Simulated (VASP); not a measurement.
# Nd3Si2I (P-3m1) in VASP: a series of runs

Nd3Si2I is run at these levels: PBE; tasks: single point, relaxation of shape and atoms at fixed volume.

Program: VASP 6.6.1. These are calculated values, not measurements. Logs are shortened: lines on timing, memory, paths and dates and some standing lists are left out, and cuts for length are marked.

## 1. The cell of the first run

The structure is trigonal, space group P-3m1 (No. 164). The conventional cell has a = 4.310 Å, b = 4.310 Å, c = 11.248 Å, α = 90.00°, β = 90.00°, γ = 120.00°. Nd (site symmetry 3m) has 3 Si at 2.90 Å and 3 I at 3.43 Å within 3.8 Å. Within 4.4 Å of Nd (site symmetry -3m) lie 6 Si at 3.06 Å and 12 Nd at 4.11 to 4.31 Å. Within 3.8 Å of Si (site symmetry 3m) lie 6 Nd at 2.90 to 3.06 Å. Within 4.6 Å of I (site symmetry -3m) lie 6 Nd at 3.43 Å and 6 I at 4.31 Å and 6 Si at 4.58 Å.

The cell was generated, and may not be a known phase.

## 2. Single point, PBE

INCAR reads:

```
SYSTEM = Nd3Si2I
ALGO = Normal ; EDIFF = 1E-6
ENCUT = 500 ; GGA = PE
GGA_COMPAT = .FALSE. ; ISIF = 2
ISMEAR = 0 ; LASPH = .TRUE.
LCHARG = .FALSE. ; LMAXMIX = 6
LREAL = .FALSE. ; LWAVE = .FALSE.
NBANDS = 33 ; NELM = 200
PREC = Accurate ; SIGMA = 0.15
```

KPOINTS reads:

```
k-points
0
G
  4 4 2
  0 0 0
```

POSCAR reads:

```
Nd3Si2I
1.0
    4.3103942457      0.0000000031      0.0000000000
   -2.1551971255      3.7329109156      0.0000000000
    0.0000000000      0.0000000000     11.2482526773
Nd Si I
3 2 1
Direct
    0.3333333333      0.6666666667      0.2094013680
    0.0000000000      0.0000000000      0.5000000000
    0.6666666667      0.3333333333      0.7905986320
    0.3333333333      0.6666666667      0.6577796018
    0.6666666667      0.3333333333      0.3422203982
    0.0000000000      0.0000000000      0.0000000000
```

Potentials or basis: VASP PAW PBE potentials, release 64 (Nd_3, Si, I), 4f in core.

Started as:

```
$ cat potpaw_PBE.64/Nd_3/POTCAR potpaw_PBE.64/Si/POTCAR potpaw_PBE.64/I/POTCAR > POTCAR
$ mpirun -np 1 vasp_std > vasp.out
```

OUTCAR:

```text
SYSTEM = Nd3Si2I
   EDIFF = 1E-6
   ENCUT = 500
   GGA = PE
   ISIF = 2
   ISMEAR = 0
   LASPH = .TRUE.
   LREAL = .FALSE.
   NELM = 200
   PREC = Accurate

 ion  position               nearest neighbor table
   1  0.333  0.667  0.209-   5 2.90   5 2.90   5 2.90   6 3.43   6 3.43   6 3.43
   2  0.000  0.000  0.500-   4 3.06   5 3.06   5 3.06   4 3.06   5 3.06   4 3.06
   3  0.667  0.333  0.791-   4 2.90   4 2.90   4 2.90   6 3.43   6 3.43   6 3.43
   4  0.333  0.667  0.658-   3 2.90   3 2.90   3 2.90   2 3.06   2 3.06   2 3.06
   5  0.667  0.333  0.342-   1 2.90   1 2.90   1 2.90   2 3.06   2 3.06   2 3.06
   6  0.000  0.000  0.000-   1 3.43   3 3.43   3 3.43   1 3.43   3 3.43   1 3.43

  LATTYP: Found a hexagonal cell.
 ALAT       =     4.3103942457
 C/A-ratio  =     2.6095647025

  Lattice vectors:

 A1 = (   4.3103942457,   0.0000000031,   0.0000000000)
 A2 = (  -2.1551971255,   3.7329109156,   0.0000000000)
 A3 = (   0.0000000000,   0.0000000000,  11.2482526773)

Analysis of symmetry for initial positions (statically):
=====================================================================
 Subroutine PRICEL returns:
 Original cell was already a primitive cell.

 Routine SETGRP: Setting up the symmetry group for a
 hexagonal supercell.

 Subroutine GETGRP returns: Found 12 space group operations
 (whereof 12 operations were pure point group operations)
 out of a pool of 24 trial point group operations.

The static configuration has the point symmetry D_3d.

Analysis of symmetry for dynamics (positions and initial velocities):
=====================================================================
 Subroutine PRICEL returns:
 Original cell was already a primitive cell.

 Routine SETGRP: Setting up the symmetry group for a
 hexagonal supercell.

 Subroutine GETGRP returns: Found 12 space group operations
 (whereof 12 operations were pure point group operations)
 out of a pool of 24 trial point group operations.

The dynamic configuration has the point symmetry D_3d.

 Subroutine INISYM returns: Found 12 space group operations
 (whereof 12 operations are pure point group operations),
 and found     1 'primitive' translations

----------------------------------------------------------------------------------------

                                     Primitive cell

  volume of cell :     180.9880

  direct lattice vectors                    reciprocal lattice vectors
     4.310394246  0.000000003  0.000000000     0.231997340  0.133943727  0.000000000
    -2.155197125  3.732910916  0.000000000    -0.000000000  0.267887454  0.000000000
     0.000000000  0.000000000 11.248252677     0.000000000  0.000000000  0.088902697

  length of vectors
     4.310394246  4.310394246 11.248252677     0.267887454  0.267887454  0.088902697

  position of ions in fractional coordinates (direct lattice)
     0.333333333  0.666666667  0.209401368
     0.000000000  0.000000000  0.500000000
     0.666666667  0.333333333  0.790598632
     0.333333333  0.666666667  0.657779602
     0.666666667  0.333333333  0.342220398
     0.000000000  0.000000000  0.000000000

  ion indices of the primitive-cell ions
   primitive index   ion index
                 1           1
                 2           2
                 3           3
                 4           4
                 5           5
                 6           6

----------------------------------------------------------------------------------------

 KPOINTS: k-points

Automatic generation of k-mesh.
 Grid dimensions read from file:
 generate k-points for:    4    4    2

 Generating k-lattice:

  Cartesian coordinates                     Fractional coordinates (reciprocal lattice)
     0.057999335  0.033485932  0.000000000     0.250000000  0.000000000  0.000000000
    -0.000000000  0.066971863  0.000000000     0.000000000  0.250000000  0.000000000
     0.000000000  0.000000000  0.044451349     0.000000000  0.000000000  0.500000000

  Length of vectors
     0.066971863  0.066971863  0.044451349

  Shift w.r.t. Gamma in fractional coordinates (k-lattice)
     0.000000000  0.000000000  0.000000000

 Subroutine IBZKPT returns following result:
 ===========================================

 Found      8 irreducible k-points:

 Following reciprocal coordinates:
            Coordinates               Weight
  0.000000  0.000000  0.000000      1.000000
  0.250000  0.000000  0.000000      6.000000
  0.500000  0.000000  0.000000      3.000000
  0.250000  0.250000  0.000000      6.000000
  0.000000  0.000000  0.500000      1.000000
  0.250000  0.000000  0.500000      6.000000
  0.500000  0.000000  0.500000      3.000000
  0.250000  0.250000  0.500000      6.000000
   k-points           NKPTS =      8   k-points in BZ     NKDIM =      8   number of bands    NBANDS=     33
   number of dos      NEDOS =    301   number of ions     NIONS =      6
   total plane-waves  NPLWV =  86016
   dimension x,y,z NGX =    32 NGY =   32 NGZ =   84
   dimension x,y,z NGXF=    64 NGYF=   64 NGZF=  168
   ions per type =               3   2   1
   NGX,Y,Z   is equivalent  to a cutoff of  12.34, 12.34, 12.41 a.u.
   NGXF,Y,Z  is equivalent  to a cutoff of  24.68, 24.68, 24.83 a.u.
 SYSTEM =  Nd3Si2I
   PREC   = accura    normal or accurate (medium, high low for compatibility)
   ISTART =      0    job   : 0-new  1-cont  2-samecut
   ICHARG =      2    charge: 1-file 2-atom 10-const
   ISPIN  =      1    spin polarized calculation?
   LNONCOLLINEAR =      F non collinear calculations
   LSORBIT =      F    spin-orbit coupling
   LASPH  =      T    aspherical Exc in radial PAW
   ENCUT  =  500.0 eV  36.75 Ry    6.06 a.u.   7.86  7.86 20.51*2*pi/ulx,y,z
   NELM   =    200;   NELMIN=  2; NELMDL= -5     # of ELM steps
   EDIFF  = 0.1E-05   stopping-criterion for ELM
   LREAL  =      F    real-space projection
   EDIFFG = 0.1E-04   stopping-criterion for IOM
   NSW    =      0    number of steps for IOM
   IBRION =     -1    ionic relax: 0-MD 1-quasi-New 2-CG
   NFREE  =      0    steps in history (QN), initial steepest desc. (CG)
   ISIF   =      2    stress and relaxation
   ISYM   =      2    0-nonsym 1-usesym 2-fastsym
   POTIM  = 0.5000    time-step for ionic-motion
   TEBEG  =    0.0;   TEEND  =   0.0 temperature during run
   PSTRESS=    0.0 pullay stress
   NELECT =      48.0000    total number of electrons
   NUPDOWN=      -1.0000    fix difference up-down
   EMIN   =  10.00;   EMAX   =-10.00  energy-range for DOS
   EFERMI =   0.00;   METHOD = LEGACY
   ISMEAR =     0;   SIGMA  =   0.15  broadening in eV -4-tet -1-fermi 0-gaus
   EFERMI_NEDOS =   21; number of points for ismear=-14 and -15
   IALGO  =     38    algorithm
   IMIX   =      4    mixing-type and parameters
     AMIX     =   0.40;   BMIX     =  1.00
     AMIX_MAG =   1.60;   BMIX_MAG =  1.00
  volume/ion in A,a.u.               =      30.16       203.56
  Fermi-wavevector in a.u.,A,eV,Ry     =   1.051813  1.987639 15.052280  1.106311
  Thomas-Fermi vector in A             =   2.186871
   LORBIT       =      0    0 simple, 1 ext, 2 COOP (PROOUT), +10 PAW based schemes
   GGA     = PE    functional components
   LHFCALC =     F    Hartree Fock is set to
   AEXX    =    0.0000 exact exchange contribution
   IVDW    =     0    specifies the selected vdW correction
   LEPSILON=     F    determine dielectric tensor
   LRPA    =     F    only Hartree local field effects (RPA)
 non-spin polarized calculation
 Gauss-broadening in eV      SIGMA  =   0.15
  energy-cutoff  :      500.00
  volume of cell :      180.99
 maximum number of plane-waves:      4614
 NGX is ok and might be reduce to    32
   NGX = 15   NGY = 15   NGZ = 41

 number of electron      47.9999999 magnetization

 Free energy of the ion-electron system (eV)
  ---------------------------------------------------
  ext. energy  EPLUGINS =         0.00000000
  ---------------------------------------------------
  free energy    TOTEN  =       -31.34832227 eV

  energy without entropy =      -31.31478041  energy(sigma->0) =      -31.33155134

 E-fermi :   4.2500     XC(G=0):  -9.4403

 val. band max:        4.1816574073   @ k =   0.2500   0.0000   0.5000
 cond. band min:       4.3438954971   @ k =   0.5000   0.0000   0.0000
 fundamental gap:      0.1622380899
 Fermi energy:         4.2499770996

 k-point     1 :       0.0000    0.0000    0.0000
  band No.  band energies     occupation
      1     -33.6569      2.00000
      2     -33.6562      2.00000
      3     -32.8483      2.00000
      4     -14.9652      2.00000
      5     -14.9263      2.00000
      6     -14.7002      2.00000
[... 25 lines left out ...]
     32       6.3957      0.00000
     33       7.1098      0.00000

 k-point     2 :       0.2500    0.0000    0.0000
  band No.  band energies     occupation
      1     -33.6512      2.00000
      2     -33.6507      2.00000
      3     -32.8428      2.00000
      4     -14.9298      2.00000
      5     -14.9003      2.00000
      6     -14.8182      2.00000
[... 25 lines left out ...]
     32       7.6639      0.00000
     33       7.7190      0.00000

 k-point     3 :       0.5000    0.0000    0.0000
  band No.  band energies     occupation
      1     -33.6454      2.00000
      2     -33.6453      2.00000
      3     -32.8373      2.00000
      4     -14.9401      2.00000
      5     -14.9242      2.00000
      6     -14.8884      2.00000
[... 25 lines left out ...]
     32       7.8276      0.00000
     33       7.8884      0.00000

 k-point     4 :       0.2500    0.2500    0.0000
  band No.  band energies     occupation
      1     -33.6454      2.00000
      2     -33.6453      2.00000
      3     -32.8373      2.00000
      4     -14.8958      2.00000
      5     -14.8882      2.00000
      6     -14.8821      2.00000
[... 25 lines left out ...]
     32       7.9221      0.00000
     33       8.1767      0.00000

 k-point     5 :       0.0000    0.0000    0.5000
  band No.  band energies     occupation
      1     -33.6567      2.00000
      2     -33.6563      2.00000
      3     -32.8483      2.00000
      4     -14.9841      2.00000
      5     -14.9053      2.00000
      6     -14.6999      2.00000
[... 25 lines left out ...]
     32       6.7318      0.00000
     33       7.9468      0.00000

 k-point     6 :       0.2500    0.0000    0.5000
  band No.  band energies     occupation
      1     -33.6511      2.00000
      2     -33.6508      2.00000
      3     -32.8428      2.00000
      4     -14.9360      2.00000
      5     -14.8913      2.00000
      6     -14.8241      2.00000
[... 25 lines left out ...]
     32       7.0288      0.00000
     33       7.8002      0.00000

 k-point     7 :       0.5000    0.0000    0.5000
  band No.  band energies     occupation
      1     -33.6454      2.00000
      2     -33.6453      2.00000
      3     -32.8373      2.00000
      4     -14.9482      2.00000
      5     -14.9159      2.00000
      6     -14.8783      2.00000
[... 25 lines left out ...]
     32       7.9245      0.00000
     33       7.9325      0.00000

 k-point     8 :       0.2500    0.2500    0.5000
  band No.  band energies     occupation
      1     -33.6454      2.00000
      2     -33.6453      2.00000
      3     -32.8373      2.00000
      4     -14.8988      2.00000
      5     -14.8859      2.00000
      6     -14.8824      2.00000
[... 25 lines left out ...]
     32       7.8949      0.00000
     33       8.0578      0.00000

------------------------ aborting loop because EDIFF is reached ----------------------------------------

  FORCE on cell =-STRESS in cart. coord.  units (eV):
  Direction    XX          YY          ZZ          XY          YZ          ZX
  --------------------------------------------------------------------------------------
  -------------------------------------------------------------------------------------
  Total        0.2773584      0.2773584      0.2338174      0.0000000      0.0000000     -0.0000000
  in kB        2.4552865      2.4552865      2.0698441      0.0000000      0.0000000     -0.0000000
  external PRESSURE =       2.3268057 kB  Pullay stress =       0.0000000 kB

 VOLUME and BASIS-vectors are now :
 -----------------------------------------------------------------------------
  energy-cutoff  :      500.00
  volume of cell :      180.99
      direct lattice vectors                 reciprocal lattice vectors
     4.310394246  0.000000003  0.000000000     0.231997340  0.133943727  0.000000000
    -2.155197125  3.732910916  0.000000000    -0.000000000  0.267887454  0.000000000
     0.000000000  0.000000000 11.248252677     0.000000000  0.000000000  0.088902697

 POSITION                                       TOTAL-FORCE (eV/Angst)
 -----------------------------------------------------------------------------------
     -0.00000      2.48861      2.35540         0.000000     -0.000000     -0.003768
      0.00000      0.00000      5.62413        -0.000000      0.000000      0.000000
      2.15520      1.24430      8.89285        -0.000000      0.000000      0.003768
     -0.00000      2.48861      7.39887        -0.000000     -0.000000      0.015844
      2.15520      1.24430      3.84938         0.000000      0.000000     -0.015844
      0.00000      0.00000      0.00000        -0.000000      0.000000      0.000000
 -----------------------------------------------------------------------------------
    total drift:                                0.000000      0.000000      0.000000

  FREE ENERGIE OF THE ION-ELECTRON SYSTEM (eV)
  ---------------------------------------------------
  free  energy   TOTEN  =       -31.3483222735 eV

  energy  without entropy=      -31.3147804104  energy(sigma->0) =      -31.33155134
```

Wall time 27 s (1 thread of Intel Xeon 6975P-C (Granite Rapids), shared host); peak memory 0.29 GiB.

What came out:

```
Free energy            : -31.3483 eV
Pressure               : 0.2 GPa
Largest force          : 0.016 eV/Å
Band gap on the k mesh : zero (bands 24 and 25 overlap by 0.21 eV)
```

Forces on the atoms (eV/Å):
```
Nd   0.000  0.000 -0.004
Nd   0.000  0.000  0.000
Nd   0.000  0.000  0.004
Si   0.000  0.000  0.016
Si   0.000  0.000 -0.016
I    0.000  0.000  0.000
```

Caveat: the k points lie up to 0.42 Å⁻¹ apart; spin-orbit coupling is left out, which moves the levels of the heavy elements; the 4f electrons are frozen in the core, so they carry no moment and show no levels; the run has no spin polarisation.

(Continued in part 2 of 2.)

The gap in the log of VASP goes by the Fermi energy; the results here count the filled bands.